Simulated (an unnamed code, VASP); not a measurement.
# Ta2N in VASP and in the unnamed code

```
CELL_PARAMETERS angstrom
5.18510 0.00000 0.00000
-2.59255 4.49043 0.00000
0.00000 0.00000 4.83172
ATOMIC_POSITIONS crystal
Ta 0.66629 0.66629 0.75398
Ta 0.00000 0.33371 0.75398
Ta 0.33371 0.00000 0.75398
Ta 0.33371 0.33371 0.24602
Ta 0.00000 0.66629 0.24602
Ta 0.66629 0.00000 0.24602
N 0.66667 0.33333 0.50000
N 0.33333 0.66667 0.50000
N 0.00000 0.00000 0.00000
```

Change from the starting cell: equal strain along all axes, cell held, atoms relaxed: -2.0 %.

Alike in both runs: functional r2SCAN; k mesh 12 × 12 × 8; occupations gaussian, width 0.1 eV; no spin polarisation.

The unnamed code relaxed the structure, and its values are those at the end. VASP's run is a single point on that final structure, the one shown.

```csv
,VASP,unnamed code
version,VASP 6.6.1,unnamed code
potentials or method,"VASP PAW PBE potentials, release 64 (Ta_pv, N)","scalar-relativistic, plane waves, PAW"
plane-wave cutoff (eV),520,500
valence electrons in the cell,81,93
```

VASP gave:

- gap on the k mesh at the Fermi level (eV): none
- pressure (GPa): 22.3
- rms of the force components (eV/Å): 0.013

Question: Which values does the unnamed code return?

Answer: gap on the k mesh at the Fermi level (eV): none; pressure (GPa): 20.7; rms of the force components (eV/Å): 0.000.

VASP's potentials were made for PBE, not for r2SCAN. A gap of «none» marks a metal or a gap that the smearing closes. With one functional, cell and mesh, what is left measures potentials, basis and numerics. VASP's potentials hold 81 valence electrons a cell and the unnamed code's 93, so a difference there can come from the potentials and not from the codes. The unnamed code's warnings: stress scf threshold loose.

Spin-orbit coupling is off throughout.

Run times:

- unnamed code: 105 s of wall time on 2 threads of a virtual AMD Turin (Zen 5), started by `dft run input.yaml --threads 2 --pin off --max-ram 5120MiB --backend cpu --events-out ev --progress --plain --runs-dir out`.

Each run was timed once on a shared host, so it is rough. The unnamed code's time covers its whole relaxation, of 3 steps. The unnamed code was a development build.
